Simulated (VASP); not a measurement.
# TiO: single point with PBEsol

Crystal: TiO.

```
Ti O
1.0
     3.14549    0.00000    0.00000
     0.00000    3.14549    0.00000
     0.00000    0.00000    4.86024
Ti O
2 2
Direct
  0.00000 0.50000 0.00000
  0.50000 0.00000 0.50000
  0.00000 0.03815 0.25000
  0.00000 0.00000 0.75000
```

This cell differs from its parent crystal: atom 3 (O) moved 0.12 Å along y.

* Program: VASP 6.6.1
* Task: single point
* Functional: PBEsol
* Potentials or basis: VASP PAW PBE potentials, release 64 (Ti_sv, O)
* Cutoff: 520 eV
* k mesh: 10 × 10 × 6
* Occupations: gaussian, width 0.05 eV
* Spin: collinear spin, ferromagnetic start
* Starting moments: [0.05, 0.05, 0.0, 0.0] μB

The pressure is 1.2 GPa, the largest force is 1.110 eV/Å and the band gap on the k mesh is zero (filled and empty bands overlap). The net moment is 0.00 μB per cell. The valence electrons inside the program's atomic spheres are Ti 10.29, 10.27; O 5.09.

Forces in eV/Å, atoms in the order of the input:
```
Ti   0.000  0.716 -0.250
Ti   0.000  0.165  0.023
O    0.000 -1.062  0.326
O    0.000  0.181 -0.099
```

Stress tensor (GPa, compression positive):
```
 0.43  0.00  0.00
 0.00  1.66 -4.24
 0.00 -4.24  1.67
```

Levels at points of the mesh, in eV from the Fermi level:
Spin up:
| k point | band 14 | band 15 | band 16 | band 17 | band 18 | band 19 | band 20 | band 21 | band 22 | band 23 |
| --- | --- | --- | --- | --- | --- | --- | --- | --- | --- | --- |
| (0.00, 0.00, 0.00) | -5.54 | -5.53 | -3.77 | -3.70 | -1.86 | -0.07 | 0.79 | 1.17 | 1.17 | 1.39 |
| (0.50, 0.00, 0.00) | -6.52 | -5.88 | -4.59 | -1.68 | 0.12 | 0.28 | 0.51 | 0.62 | 0.87 | 1.55 |
| (0.00, 0.50, 0.00) | -6.49 | -5.92 | -4.67 | -1.68 | 0.14 | 0.29 | 0.58 | 0.69 | 0.72 | 1.54 |
| (0.50, 0.50, 0.00) | -5.76 | -5.69 | -5.40 | -2.18 | -0.17 | -0.13 | 1.00 | 1.13 | 1.14 | 1.47 |
| (0.00, 0.00, 0.50) | -6.99 | -5.50 | -5.47 | -2.58 | -2.56 | 0.40 | 0.41 | 1.06 | 1.08 | 1.57 |
| (0.50, 0.00, 0.50) | -6.96 | -5.71 | -5.00 | -1.90 | -0.34 | 0.41 | 0.68 | 0.74 | 1.34 | 1.56 |
| (0.00, 0.50, 0.50) | -6.97 | -5.65 | -5.01 | -1.91 | -0.32 | 0.42 | 0.66 | 0.75 | 1.34 | 1.52 |
| (0.50, 0.50, 0.50) | -7.02 | -6.26 | -6.22 | -1.32 | -1.32 | 0.67 | 0.75 | 0.81 | 0.84 | 2.56 |
Spin down:
```csv
k point,band 16,band 17,band 18,band 19,band 20,band 21
"(0.00, 0.00, 0.00)",-3.77,-3.70,-1.86,-0.07,0.79,1.17
"(0.50, 0.00, 0.00)",-4.59,-1.68,0.12,0.28,0.51,0.62
"(0.00, 0.50, 0.00)",-4.67,-1.68,0.14,0.29,0.58,0.69
"(0.50, 0.50, 0.00)",-5.40,-2.18,-0.17,-0.13,1.00,1.13
"(0.00, 0.00, 0.50)",-5.47,-2.58,-2.56,0.40,0.41,1.07
"(0.50, 0.00, 0.50)",-5.00,-1.90,-0.34,0.41,0.68,0.74
"(0.00, 0.50, 0.50)",-5.01,-1.91,-0.32,0.42,0.66,0.75
"(0.50, 0.50, 0.50)",-6.22,-1.32,-1.32,0.67,0.75,0.81
```

Run time: 9.6 min on 1 thread of Intel Xeon 8259CL, with other jobs on the host, peak memory 0.46 GiB.

Caveat: the cell differs from its parent crystal (atom 3 (O) moved 0.12 Å along y); the PAW data sets were made with another functional, which shifts forces and pressure a little; semilocal functionals often make such compounds metallic where correlation or magnetic order opens a gap, which also shifts bond lengths.
